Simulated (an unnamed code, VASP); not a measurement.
## InSe in VASP and in the unnamed code

File INCAR:

```
SYSTEM = InSe
PREC = Accurate
ENCUT = 520
EDIFF = 1E-6
ISMEAR = 0
SIGMA = 0.05
LREAL = .FALSE.
LASPH = .TRUE.
NELM = 60
ALGO = Fast
ISIF = 2
LWAVE = .FALSE.
LCHARG = .FALSE.
LDIPOL = .TRUE.
IDIPOL = 3
DIPOL = 0.5 0.5 0.500
GGA = PE
IVDW = 12
NBANDS = 69
```

KPOINTS

```
regular mesh
0
G
  8 6 1
  0 0 0
```

Contents of POSCAR:

```
InSe
1.0
    4.4965573481      0.0000000000      0.0000000000
   -2.1103015302      5.9322014128      0.0000000000
    0.0000000000      0.0000000000     25.7425648212
In Se
6 6
Direct
    0.1466970685      0.0410802040      0.2913462606
    0.1959252135      0.6889674778      0.4073172183
    0.2609044959      0.2844294313      0.4420145211
    0.3101326409      0.9323167051      0.5579854789
    0.3751119232      0.5277786586      0.5926827817
    0.4243400683      0.1756659324      0.7086537394
    0.7873877856      0.6336870760      0.3262884443
    0.5552344965      0.0963606058      0.3723750347
    0.9015952129      0.8770363033      0.4769567048
    0.6694419238      0.3397098331      0.5230432952
    0.0158026403      0.1203855306      0.6276249653
    0.7836493512      0.5830590604      0.6737115557
```

Input for the unnamed code:

```yaml
crystal:
  lattice:
    - [4.4965573382, 0.0, 0.0]
    - [-2.1103015438, 5.932201424, 0.0]
    - [0.0, 0.0, 25.7425648152]
  atoms:
    - { symbol: In, position: [0.1466970629, 0.0410802013, 0.2913462607] }
    - { symbol: Se, position: [0.7873877853, 0.6336870719, 0.3262884445] }
    - { symbol: Se, position: [0.5552344983, 0.0963606069, 0.3723750344] }
    - { symbol: In, position: [0.1959252207, 0.6889674775, 0.4073172182] }
    - { symbol: In, position: [0.2609044908, 0.2844294276, 0.4420145213] }
    - { symbol: Se, position: [0.9015952131, 0.8770362981, 0.476956705] }
    - { symbol: Se, position: [0.6694419262, 0.3397098332, 0.523043295] }
    - { symbol: In, position: [0.3101326486, 0.9323167037, 0.5579854787] }
    - { symbol: In, position: [0.3751119186, 0.5277786538, 0.5926827818] }
    - { symbol: Se, position: [0.015802641, 0.1203855244, 0.6276249656] }
    - { symbol: Se, position: [0.7836493541, 0.5830590595, 0.6737115555] }
    - { symbol: In, position: [0.4243400764, 0.17566593, 0.7086537393] }
basis:
  ecutwfc: 420
kpoints:
  mp_grid: { grid: [8, 6, 1] }
hamiltonian:
  xc: pbe
  dispersion: d3bj
scf:
  occupations: { method: gaussian, width: 0.05 }
output:
  forces: true
  stress: true
  eigenvalues: true
  write_density: true
  write_potential: true
  elf: true
  volumetric_format: npy
efield:
  axis: 3
  dipole_correction: true
  ramp_width: 0.04
```

Alike in both runs: task single point; functional PBE; dispersion D3(BJ); k mesh 8 × 6 × 1; occupations gaussian, width 0.05 eV; no spin polarisation.

```csv
,VASP,unnamed code
version,VASP 6.6.1,unnamed code
potentials or method,"VASP PAW PBE potentials, release 64 (In_d, Se)","scalar-relativistic, plane waves, PAW"
plane-wave cutoff (eV),520,420
valence electrons in the cell,114,174
```

```csv
,VASP,unnamed code,unnamed code less VASP
gap on the k mesh at the Fermi level (eV),none,none,-
rms of the force components (eV/Å),0.228,0.227,-0.0016
```

A gap of «none» marks a metal or a gap that the smearing closes. VASP's potentials hold 114 valence electrons a cell and the unnamed code's 174, so a difference there can come from the potentials and not from the codes. The unnamed code's warnings: xc potential rough in thin density.

Run times:

- unnamed code: 5.4 min of wall time on 1 thread of an AMD EPYC 7R43 (Zen 3), started by `dft run input.yaml --threads 1 --pin off --max-ram 2560MiB --backend cpu --events-out ev --progress --plain --runs-dir out`.

Each run was timed once on a host shared with other jobs, which can slow it. A time includes anything else that the run computed. The unnamed code was a development build. These times show the scale of the cost.
